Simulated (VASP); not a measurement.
A run of VASP 6.6.1:

INCAR

```
SYSTEM = AlP
PREC = Accurate
ENCUT = 400
EDIFF = 1E-6
ISMEAR = 0
SIGMA = 0.02
LREAL = .FALSE.
LASPH = .TRUE.
NELM = 120
ALGO = Normal
ISIF = 2
LWAVE = .FALSE.
LCHARG = .TRUE.
LDIPOL = .TRUE.
IDIPOL = 3
DIPOL = 0.5 0.5 0.500
GGA = PE
LELF = .TRUE.
LVHAR = .TRUE.
LVACPOTAV = .TRUE.
NBANDS = 11
GGA_COMPAT = .FALSE.
NELMDL = -8
```

The input KPOINTS:

```
Automatic mesh
0
G
  9 9 1
  0 0 0
```

POSCAR

```
AlP
1.0
    3.6930000000      0.0000000000      0.0000000000
   -1.8465000000      3.1982318162      0.0000000000
    0.0000000000      0.0000000000     28.0000000000
Al P
1 1
Direct
    0.3333333333      0.6666666667      0.5051071429
    0.6666666667      0.3333333333      0.4948928571
```

Potentials or basis: VASP PAW PBE potentials, release 64 (Al, P).

Launch:

```console
$ cat potpaw_PBE.64/Al/POTCAR potpaw_PBE.64/P/POTCAR > POTCAR
$ mpirun -np 1 vasp_std > vasp.out
```

Hardware: 1 thread of Intel(R) Xeon(R) 6975P-C (Granite Rapids) (shared host).

How long does it take, and how much memory?

Run time: 27 s on 1 thread of Intel(R) Xeon(R) 6975P-C (Granite Rapids), with other jobs on the host, peak memory 0.32 GiB. Counts: scf iterations 26, k points 12.
